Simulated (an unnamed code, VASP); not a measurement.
One calculation of SiO, two programs

```
CELL_PARAMETERS angstrom
3.43108 0.00000 0.00000
-1.71554 2.97141 0.00000
0.00000 0.00000 6.79333
ATOMIC_POSITIONS crystal
Si 0.33333 0.66667 0.25000
Si 0.66667 0.33333 0.75000
O 0.33333 0.66667 0.75000
O 0.66667 0.33333 0.25000
```

Alike in both runs: functional PBE; k mesh 6 × 6 × 2; occupations gaussian, width 0.1 eV; no spin polarisation.

The unnamed code relaxed the structure, and its values are those at the end. VASP's run is a single point on that final structure, the one shown.

```csv
,VASP,unnamed code
version,VASP 6.6.1,unnamed code
potentials or method,"VASP PAW PBE potentials, release 64 (Si, O)","scalar-relativistic, plane waves, PAW"
plane-wave cutoff (eV),520,420
valence electrons in the cell,20,20
```

```tsv
	VASP	unnamed code	unnamed code less VASP
gap on the k mesh at the Fermi level (eV)	0.13	0.13	+0.003
least direct gap on the mesh (eV)	0.21	0.20	-0.002
pressure (GPa)	0.1	0.0	-0.08
```

The k mesh is coarse, so the values compare programs but aren't converged.

Run times:

|  | unnamed code | VASP |
| --- | --- | --- |
| wall time | 5.3 s | not given |
| run on | 1 thread | 1 core |
| processor | Intel Xeon 6975P-C (Granite Rapids) | Intel Xeon 6975P-C (Granite Rapids) |
| launch command | `dft run input.yaml --threads 1 --pin off --max-ram 2560MiB --backend cpu --events-out ev --progress --plain --runs-dir out` | `mpirun -np 1 vasp_std > vasp.out` |

Each time is that of a single run on a shared host, so it is rough. The unnamed code's time covers its whole relaxation, of 10 steps. The unnamed code was a development build.
